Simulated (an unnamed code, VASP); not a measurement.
AlN in VASP and in the unnamed code

```
Al N
1.0
     4.37714    0.00000    0.00000
     0.00000   -4.37714    0.00000
     0.00000    0.00000   -4.37714
Al N
4 4
Direct
  0.89823 0.14393 0.89823
  0.50000 0.50000 0.00000
  0.50000 0.00000 0.50000
  0.00000 0.50000 0.50000
  0.75000 0.75000 0.75000
  0.25000 0.25000 0.75000
  0.25000 0.75000 0.25000
  0.75000 0.25000 0.25000
```

Alike in both runs: task single point; functional PBEsol; k mesh 6 × 6 × 6; occupations gaussian, width 0.05 eV; no spin polarisation.

```csv
,VASP,unnamed code
version,VASP 6.6.1,unnamed code
potentials or method,"VASP PAW PBE potentials, release 64 (Al, N)","scalar-relativistic, plane waves, PAW"
plane-wave cutoff (eV),520,420
valence electrons in the cell,32,32
```

|  | VASP | unnamed code | unnamed code less VASP |
| --- | --- | --- | --- |
| gap on the k mesh at the Fermi level (eV) | none | none | - |
| pressure (GPa) | 9.3 | 9.1 | -0.13 |
| traceless stress, the component that is largest in VASP (GPa) | -6.67 | -6.60 | +0.063 |
| rms of the force components (eV/Å) | 2.249 | 2.245 | -0.0039 |

VASP's potentials were made for PBE, not for PBEsol, and the unnamed code warns of the same on its side. Atom by atom the forces differ by 0.017 eV/Å (rms over components). A gap of «none» marks a metal or a gap that the smearing closes.

How long it took:

|  | VASP | unnamed code |
| --- | --- | --- |
| wall time | not given | 14 s |
| run on | 1 core | 2 threads |
| processor | Intel Xeon Platinum 8375C (Ice Lake) | Intel Xeon at 2.5 GHz (Skylake/Cascade Lake) |
| launch command | `mpirun -np 1 vasp_std > vasp.out` | `dft run input.yaml --threads 2 --pin off --max-ram 4096MiB --backend cpu --events-out ev --progress --plain --runs-dir out` |

Each run was timed once on a shared host, so it is rough. A time includes anything else that the run computed. The unnamed code was a development build. These times show the scale of the cost.
